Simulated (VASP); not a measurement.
# HoSi2O (P4/mmm) in VASP: a series of runs

Runs on HoSi2O. Level: PBE. Tasks: single point, relaxation of cell and atoms.

Everything below comes from runs of VASP 6.6.1. Logs are shortened: lines on timing, memory, paths and dates and some standing lists are left out, and cuts for length are marked.

### Step 1. The cell of the first run

The structure is tetragonal, space group P4/mmm (No. 123). The conventional cell has a = 4.117 Å, b = 4.117 Å, c = 4.598 Å, α = 90.00°, β = 90.00°, γ = 90.00°. Within 3.1 Å of Ho (site symmetry 4/mmm) lie 2 O at 2.30 Å and 8 Si at 3.09 Å. Si (site symmetry mmm) has 2 O at 2.06 Å within 2.7 Å. Within 2.7 Å of O (site symmetry 4/mmm) lie 4 Si at 2.06 Å and 2 Ho at 2.30 Å.

The cell was built from a structure type or drawn by symmetry, and may not be a known phase.

### Step 2. Single point, PBE

Input file INCAR:

```
SYSTEM = HoSi2O
ALGO = Normal
EDIFF = 1E-6
ENCUT = 600
GGA = PE
GGA_COMPAT = .FALSE.
ISIF = 2
ISMEAR = 0
LASPH = .TRUE.
LCHARG = .FALSE.
LMAXMIX = 6
LREAL = .FALSE.
LWAVE = .FALSE.
NBANDS = 20
NELM = 200
PREC = Accurate
SIGMA = 0.1
```

Input file KPOINTS:

```
k-points
0
G
  4 4 4
  0 0 0
```

Input file POSCAR:

```
HoSi2O
1.0
    4.1167182278      0.0000000000      0.0000000000
    0.0000000000      4.1167182278      0.0000000000
    0.0000000000      0.0000000000      4.5983095671
Ho Si O
1 2 1
Direct
    0.0000000000      0.0000000000      0.9806201287
    0.5000000000      0.0000000000      0.4806313025
    0.0000000000      0.5000000000      0.4806313025
    0.0000000000      0.0000000000      0.4806315663
```

Potentials or basis: VASP PAW PBE potentials, release 64 (Ho_3, Si, O), 4f in core.

The run is started by

```console
cat potpaw_PBE.64/Ho_3/POTCAR potpaw_PBE.64/Si/POTCAR potpaw_PBE.64/O/POTCAR > POTCAR
mpirun -np 1 vasp_std > vasp.out
```

OUTCAR:

```text
SYSTEM = HoSi2O
   EDIFF = 1E-6
   ENCUT = 600
   GGA = PE
   ISIF = 2
   ISMEAR = 0
   LASPH = .TRUE.
   LREAL = .FALSE.
   NELM = 200
   PREC = Accurate

 ion  position               nearest neighbor table
   1  0.000  0.000  0.981-   4 2.30   4 2.30   3 3.09   2 3.09   3 3.09   2 3.09   3 3.09   2 3.09
                             2 3.09   3 3.09
   2  0.500  0.000  0.481-   4 2.06   4 2.06   3 2.91   3 2.91   3 2.91   3 2.91   1 3.09   1 3.09
                             1 3.09   1 3.09
   3  0.000  0.500  0.481-   4 2.06   4 2.06   2 2.91   2 2.91   2 2.91   2 2.91   1 3.09   1 3.09
                             1 3.09   1 3.09
   4  0.000  0.000  0.481-   2 2.06   3 2.06   3 2.06   2 2.06   1 2.30   1 2.30

  LATTYP: Found a simple tetragonal cell.
 ALAT       =     4.1167182278
 C/A-ratio  =     1.1169842852

  Lattice vectors:

 A1 = (   4.1167182278,   0.0000000000,   0.0000000000)
 A2 = (   0.0000000000,   4.1167182278,   0.0000000000)
 A3 = (   0.0000000000,   0.0000000000,   4.5983095671)

Analysis of symmetry for initial positions (statically):
=====================================================================
 Subroutine PRICEL returns:
 Original cell was already a primitive cell.

 Routine SETGRP: Setting up the symmetry group for a
 simple tetragonal supercell.

 Subroutine GETGRP returns: Found  8 space group operations
 (whereof  8 operations were pure point group operations)
 out of a pool of 16 trial point group operations.

The static configuration has the point symmetry C_4v.

Analysis of symmetry for dynamics (positions and initial velocities):
=====================================================================
 Subroutine PRICEL returns:
 Original cell was already a primitive cell.

 Routine SETGRP: Setting up the symmetry group for a
 simple tetragonal supercell.

 Subroutine GETGRP returns: Found  8 space group operations
 (whereof  8 operations were pure point group operations)
 out of a pool of 16 trial point group operations.

The dynamic configuration has the point symmetry C_4v.

 Subroutine INISYM returns: Found  8 space group operations
 (whereof  8 operations are pure point group operations),
 and found     1 'primitive' translations

----------------------------------------------------------------------------------------

[... 87 lines left out ...]
   ENCUT  =  600.0 eV  44.10 Ry    6.64 a.u.   8.22  8.22  9.18*2*pi/ulx,y,z
   NELM   =    200;   NELMIN=  2; NELMDL= -5     # of ELM steps
   EDIFF  = 0.1E-05   stopping-criterion for ELM
   LREAL  =      F    real-space projection
   EDIFFG = 0.1E-04   stopping-criterion for IOM
   NSW    =      0    number of steps for IOM
   IBRION =     -1    ionic relax: 0-MD 1-quasi-New 2-CG
   NFREE  =      0    steps in history (QN), initial steepest desc. (CG)
   ISIF   =      2    stress and relaxation
   ISYM   =      2    0-nonsym 1-usesym 2-fastsym
   POTIM  = 0.5000    time-step for ionic-motion
   TEBEG  =    0.0;   TEEND  =   0.0 temperature during run
   PSTRESS=    0.0 pullay stress
   NELECT =      23.0000    total number of electrons
   NUPDOWN=      -1.0000    fix difference up-down
   EMIN   =  10.00;   EMAX   =-10.00  energy-range for DOS
   EFERMI =   0.00;   METHOD = LEGACY
   ISMEAR =     0;   SIGMA  =   0.10  broadening in eV -4-tet -1-fermi 0-gaus
   EFERMI_NEDOS =   21; number of points for ismear=-14 and -15
   IALGO  =     38    algorithm
   IMIX   =      4    mixing-type and parameters
     AMIX     =   0.40;   BMIX     =  1.00
     AMIX_MAG =   1.60;   BMIX_MAG =  1.00
  volume/ion in A,a.u.               =      19.48       131.47
  Fermi-wavevector in a.u.,A,eV,Ry     =   1.089977  2.059758 16.164396  1.188050
  Thomas-Fermi vector in A             =   2.226192
   LORBIT       =      0    0 simple, 1 ext, 2 COOP (PROOUT), +10 PAW based schemes
   GGA     = PE    functional components
   LHFCALC =     F    Hartree Fock is set to
   AEXX    =    0.0000 exact exchange contribution
   IVDW    =     0    specifies the selected vdW correction
   LEPSILON=     F    determine dielectric tensor
   LRPA    =     F    only Hartree local field effects (RPA)
 non-spin polarized calculation
 Gauss-broadening in eV      SIGMA  =   0.10
  energy-cutoff  :      600.00
  volume of cell :       77.93
 maximum number of plane-waves:      2656
 NGX is ok and might be reduce to    36
   NGX = 17   NGY = 17   NGZ = 19

 number of electron      23.0000000 magnetization

 Free energy of the ion-electron system (eV)
  ---------------------------------------------------
  ext. energy  EPLUGINS =         0.00000000
  ---------------------------------------------------
  free energy    TOTEN  =       -22.44893052 eV

  energy without entropy =      -22.44437703  energy(sigma->0) =      -22.44665378

 E-fermi :   4.6922     XC(G=0):  -9.8127

 val. band max:        4.6704341418   @ k =   0.0000   0.0000   0.0000
 cond. band min:       4.7134724053   @ k =   0.5000   0.5000   0.5000
 fundamental gap:      0.0430382635
 Fermi energy:         4.6921611214

 k-point     1 :       0.0000    0.0000    0.0000
  band No.  band energies     occupation
      1     -19.5522      2.00000
      2     -19.3752      2.00000
      3     -19.3752      2.00000
      4     -16.4707      2.00000
      5      -3.2186      2.00000
      6      -3.2186      2.00000
[... 403 lines left out ...]
     19      10.5164      0.00000
     20      12.3114      0.00000

------------------------ aborting loop because EDIFF is reached ----------------------------------------

  FORCE on cell =-STRESS in cart. coord.  units (eV):
  Direction    XX          YY          ZZ          XY          YZ          ZX
  --------------------------------------------------------------------------------------
  -------------------------------------------------------------------------------------
  Total        0.0588333      0.0588333      0.2860107      0.0000000     -0.0000000      0.0000000
  in kB        1.2095756      1.2095756      5.8802038      0.0000000     -0.0000000      0.0000000
  external PRESSURE =       2.7664516 kB  Pullay stress =       0.0000000 kB

 VOLUME and BASIS-vectors are now :
 -----------------------------------------------------------------------------
  energy-cutoff  :      600.00
  volume of cell :       77.93
      direct lattice vectors                 reciprocal lattice vectors
     4.116718228  0.000000000  0.000000000     0.242911937  0.000000000  0.000000000
     0.000000000  4.116718228  0.000000000     0.000000000  0.242911937  0.000000000
     0.000000000  0.000000000  4.598309567     0.000000000  0.000000000  0.217471222

 POSITION                                       TOTAL-FORCE (eV/Angst)
 -----------------------------------------------------------------------------------
      0.00000      0.00000      4.50919         0.000000      0.000000      0.000749
      2.05836      0.00000      2.21009         0.000000      0.000000     -0.000222
      0.00000      2.05836      2.21009         0.000000     -0.000000     -0.000222
      0.00000      0.00000      2.21009         0.000000      0.000000     -0.000304
 -----------------------------------------------------------------------------------
    total drift:                                0.000000     -0.000000      0.000142

  FREE ENERGIE OF THE ION-ELECTRON SYSTEM (eV)
  ---------------------------------------------------
  free  energy   TOTEN  =       -22.4489305189 eV

  energy  without entropy=      -22.4443770331  energy(sigma->0) =      -22.44665378
```

It took 22 s on 1 thread of AMD EPYC 9R45 (Zen 5), shared host; peak memory 0.2 GiB.

What came out:

- Free energy: -22.4489 eV
- Pressure: 0.3 GPa
- Band gap on the k mesh: zero (an odd number of electrons rules out a gap without spin polarisation)

Stress tensor (GPa, compression positive):
```
0.12 0.00 0.00
0.00 0.12 0.00
0.00 0.00 0.59
```

Levels at points of the mesh, in eV from the Fermi level:
```tsv
k point	band 10	band 11	band 12	band 13	band 14	band 15
(0.00, 0.00, 0.00)	-0.02	0.45	1.65	1.65	1.68	1.68
(0.50, 0.00, 0.00)	-1.91	-0.32	1.26	1.69	1.71	1.98
(0.50, 0.50, 0.00)	-1.59	-1.50	-1.50	1.04	2.48	3.57
(0.00, 0.00, 0.50)	-3.13	-0.96	1.66	1.66	3.83	4.43
(0.50, 0.00, 0.50)	-1.88	-1.72	0.35	1.84	2.45	3.62
(0.50, 0.50, 0.50)	-1.30	-0.86	-0.86	0.02	1.89	4.17
```

Caveat: the k points lie up to 0.38 Å⁻¹ apart, too coarse for converged energies and pressures of a metal; spin-orbit coupling is left out, which moves the levels of the heavy elements; the 4f electrons are frozen in the core, so they carry no moment and show no levels; an odd number of electrons without spin polarisation forces a metal; a magnetic or distorted state may lie lower; the run has no spin polarisation. With open d or f shells a metallic result of PBE can be an artefact of self-interaction; +U or a hybrid may open a gap.

### Step 3. Single point, PBE

This run uses another cell than the first one, of 19.68 Å³/atom.

Input file INCAR:

```
PREC = Accurate ; ENCUT = 600
EDIFF = 1E-6 ; ISMEAR = 0
SIGMA = 0.1 ; LREAL = False
LASPH = True ; NELM = 200
ALGO = Normal ; ISIF = 2
LWAVE = False ; LCHARG = True
GGA = PE ; LELF = True
LVHAR = True ; NBANDS = 20
GGA_COMPAT = False ; LMAXMIX = 6
```

Input file KPOINTS:

```
Automatic mesh
0
Gamma
  12 12 10
```

Input file POSCAR:

```
HoSi2O
1.0
    4.1455152914      0.0000000000      0.0000000000
    0.0000000000      4.1455152914      0.0000000000
    0.0000000000      0.0000000000      4.5796618968
Ho Si O
1 2 1
Direct
    0.0000000000      0.0000000000      0.5000000000
    0.5000000000      0.0000000000      0.0000000000
    0.0000000000      0.5000000000      0.0000000000
    0.0000000000      0.0000000000      0.0000000000
```

Potentials or basis: VASP PAW PBE potentials, release 64 (Ho_3, Si, O), 4f in core.

The run is started by

```console
cat potpaw_PBE.64/Ho_3/POTCAR potpaw_PBE.64/Si/POTCAR potpaw_PBE.64/O/POTCAR > POTCAR
mpirun -np 1 vasp_std > vasp.out
```

It took 2.6 min on 1 thread of AMD EPYC 9R45 (Zen 5), shared host; peak memory 0.44 GiB.

Results (log left out):

- Free energy: -22.3906 eV
- Pressure: 0.2 GPa
- Band gap on the k mesh: zero (an odd number of electrons rules out a gap without spin polarisation)

Stress tensor (GPa, compression positive):
```
0.03 0.00 0.00
0.00 0.03 0.00
0.00 0.00 0.53
```

Levels at points of the mesh, in eV from the Fermi level:
```csv
k point,band 10,band 11,band 12,band 13,band 14,band 15
"(0.00, 0.00, 0.00)",0.14,0.65,1.77,1.77,1.77,1.77
"(0.50, 0.00, 0.00)",-1.73,-0.16,1.38,1.80,1.82,2.06
"(0.50, 0.50, 0.00)",-1.50,-1.34,-1.34,1.07,2.66,3.56
"(0.00, 0.00, 0.50)",-3.01,-0.87,1.79,1.79,3.87,4.54
"(0.50, 0.00, 0.50)",-1.79,-1.57,0.53,1.96,2.53,3.72
"(0.50, 0.50, 0.50)",-1.19,-0.74,-0.74,0.18,1.93,4.13
```

Caveat: spin-orbit coupling is left out, which moves the levels of the heavy elements; the 4f electrons are frozen in the core, so they carry no moment and show no levels; an odd number of electrons without spin polarisation forces a metal; a magnetic or distorted state may lie lower; the run has no spin polarisation.

### Step 4. Single point, PBE

This run uses another cell than the first one, of 19.68 Å³/atom.

Input file INCAR:

```
SYSTEM = HoSi2O
PREC = Accurate
ENCUT = 600
EDIFF = 1E-6
ISMEAR = 0
SIGMA = 0.1
LREAL = .FALSE.
LASPH = .TRUE.
NELM = 200
ALGO = Normal
ISIF = 2
LWAVE = .FALSE.
LCHARG = .TRUE.
GGA = PE
LELF = .TRUE.
LVHAR = .TRUE.
NBANDS = 20
GGA_COMPAT = .FALSE.
LMAXMIX = 6
```

Input file KPOINTS:

```
Automatic mesh
0
G
  12 12 10
  0 0 0
```

POSCAR is that of step 3.

The run is started by

```console
cat potpaw_PBE.64/Ho_3/POTCAR potpaw_PBE.64/Si/POTCAR potpaw_PBE.64/O/POTCAR > POTCAR
mpirun -np 1 vasp_std > vasp.out
```

Wall time 2.6 min (1 thread of AMD EPYC 9R45 (Zen 5), shared host); peak memory 0.44 GiB.

Results (log left out):

```yaml
Free_energy: -22.3906 eV
Pressure: 0.2 GPa
Band_gap_on_the_k_mesh: zero (an odd number of electrons rules out a gap without spin polarisation)
```

Stress tensor (GPa, compression positive):
```
0.03 0.00 0.00
0.00 0.03 0.00
0.00 0.00 0.53
```

Levels at points of the mesh, in eV from the Fermi level:
| k point | band 8 | band 9 | band 10 | band 11 | band 12 | band 13 | band 14 | band 15 | band 16 | band 17 |
| --- | --- | --- | --- | --- | --- | --- | --- | --- | --- | --- |
| (0.00, 0.00, 0.00) | -5.32 | -4.19 | 0.14 | 0.65 | 1.77 | 1.77 | 1.77 | 1.77 | 2.63 | 2.85 |
| (0.50, 0.00, 0.00) | -5.10 | -2.50 | -1.73 | -0.16 | 1.38 | 1.80 | 1.82 | 2.06 | 2.88 | 4.31 |
| (0.50, 0.50, 0.00) | -3.91 | -1.50 | -1.50 | -1.34 | -1.34 | 1.07 | 2.66 | 3.56 | 5.15 | 5.34 |
| (0.00, 0.00, 0.50) | -7.07 | -3.50 | -3.01 | -0.87 | 1.79 | 1.79 | 3.87 | 4.54 | 4.54 | 5.49 |
| (0.50, 0.00, 0.50) | -5.25 | -2.12 | -1.79 | -1.57 | 0.53 | 1.96 | 2.53 | 3.72 | 3.96 | 4.11 |
| (0.50, 0.50, 0.50) | -3.40 | -1.19 | -1.19 | -0.74 | -0.74 | 0.18 | 1.93 | 4.13 | 4.29 | 4.46 |

Caveat: spin-orbit coupling is left out, which moves the levels of the heavy elements; the 4f electrons are frozen in the core, so they carry no moment and show no levels; an odd number of electrons without spin polarisation forces a metal; a magnetic or distorted state may lie lower; the run has no spin polarisation. With open d or f shells a metallic result of PBE can be an artefact of self-interaction; +U or a hybrid may open a gap.

### Step 5. Relaxation of cell and atoms, PBE

Input file INCAR:

```
SYSTEM = HoSi2O
PREC = Accurate ; ENCUT = 600
EDIFF = 1E-7 ; ISMEAR = 0
SIGMA = 0.1 ; LREAL = .False.
LASPH = .True. ; NELM = 200
ALGO = Normal ; ISIF = 3
LWAVE = .False. ; LCHARG = .False.
GGA = PE ; IBRION = 2
NSW = 100 ; EDIFFG = -0.01
GGA_COMPAT = .False. ; NELMIN = 4
LMAXMIX = 6
```

Input file KPOINTS:

```
Automatic mesh
0
Gamma
  12 12 10
  0 0 0
```

Input file POSCAR:

```
HoSi2O
1.0
    4.1167182278      0.0000000000      0.0000000000
    0.0000000000      4.1167182278      0.0000000000
    0.0000000000      0.0000000000      4.5983095671
Ho Si O
1 2 1
Direct
    0.0000000000      0.0000000000      0.5000000000
    0.5000000000      0.0000000000      0.0000000000
    0.0000000000      0.5000000000      0.0000000000
    0.0000000000      0.0000000000      0.0000000000
```

The run is started by

```console
cat potpaw_PBE.64/Ho_3/POTCAR potpaw_PBE.64/Si/POTCAR potpaw_PBE.64/O/POTCAR > POTCAR
mpirun -np 1 vasp_std > vasp.out
```

Run time: 6.9 min. Hardware: 1 thread of AMD EPYC 9R45 (Zen 5), shared host; peak memory 0.41 GiB.

The run converged. Its results:

- Free energy: -22.3905 eV
- Relaxed volume: 19.71 Å³/atom
- Relaxed cell: a = 4.144 Å, b = 4.144 Å, c = 4.589 Å, α = 90.00°, β = 90.00°, γ = 90.00°
- Space group after relaxing (to 0.1 Å): P4/mmm (No. 123)
- Energy gained by relaxing: 0.8 meV/atom
- Ionic steps: 5
- Pressure after relaxing: 0.0 GPa
- Band gap on the k mesh: zero (an odd number of electrons rules out a gap without spin polarisation)

Step by step:
```tsv
step	energy change (eV)	largest force (eV/Å)	pressure (GPa)	volume (Å³)
1	0.0000	0.0000	0.65	77.93
2	-0.0032	0.0000	-0.07	78.83
3	-0.0032	0.0000	-0.14	78.91
4	-0.0033	0.0000	0.07	78.78
5	-0.0033	0.0000	-0.01	78.83
```

Final structure:
```cif
data_structure
_symmetry_space_group_name_H-M 'P 1'
_symmetry_Int_Tables_number 1
_cell_length_a 4.1445
_cell_length_b 4.1445
_cell_length_c 4.5893
_cell_angle_alpha 90.000
_cell_angle_beta 90.000
_cell_angle_gamma 90.000
_cell_volume 78.83
loop_
_atom_site_label
_atom_site_type_symbol
_atom_site_fract_x
_atom_site_fract_y
_atom_site_fract_z
_atom_site_occupancy
Ho1 Ho 0.00000 0.00000 0.50000 1
Si1 Si 0.50000 0.00000 0.00000 1
Si2 Si 0.00000 0.50000 0.00000 1
O1 O 0.00000 0.00000 0.00000 1
```

Levels at points of the mesh, in eV from the Fermi level:
```csv
k point,band 10,band 11,band 12,band 13,band 14,band 15
"(0.00, 0.00, 0.00)",0.13,0.62,1.77,1.77,1.78,1.78
"(0.50, 0.00, 0.00)",-1.73,-0.16,1.38,1.81,1.81,2.06
"(0.50, 0.50, 0.00)",-1.49,-1.34,-1.34,1.07,2.64,3.57
"(0.00, 0.00, 0.50)",-3.00,-0.86,1.79,1.79,3.86,4.52
"(0.50, 0.00, 0.50)",-1.78,-1.58,0.53,1.96,2.53,3.71
"(0.50, 0.50, 0.50)",-1.19,-0.74,-0.74,0.18,1.94,4.14
```

Caveat: spin-orbit coupling is left out, which moves the levels of the heavy elements; the 4f electrons are frozen in the core, so they carry no moment and show no levels; an odd number of electrons without spin polarisation forces a metal; a magnetic or distorted state may lie lower; the run has no spin polarisation. Spin polarisation is off, so any magnetic state and its effect on volume and gap are missing.

### Step 6. The runs side by side

| task | cell | k mesh | gap on the mesh (eV) | pressure (GPa) |
| --- | --- | --- | --- | --- |
| single point | a = 4.117, b = 4.117, c = 4.598 Å, 4 atoms | 4 × 4 × 4 | none | 0.3 |
| single point | a = 4.146, b = 4.146, c = 4.580 Å, 4 atoms | 12 × 12 × 10 | none | 0.2 |
| relaxation of cell and atoms | relaxed from a = 4.117, b = 4.117, c = 4.598 Å, 4 atoms | 12 × 12 × 10 | none | 0.0 |

Alike in all rows: level PBE; potentials or basis VASP PAW PBE potentials, release 64 (Ho_3, Si, O), 4f in core; no spin polarisation; cutoff (eV) 600; smearing gaussian 0.1 eV.

Caveats: some runs use coarse meshes; spin-orbit coupling is left out, which moves the levels of the heavy elements; the 4f electrons are frozen in the core, so they carry no moment and show no levels; an odd number of electrons without spin polarisation forces a metal; a magnetic or distorted state may lie lower; the run has no spin polarisation.

Total energies depend on the potentials used, so only differences within one code and one set of settings carry meaning.
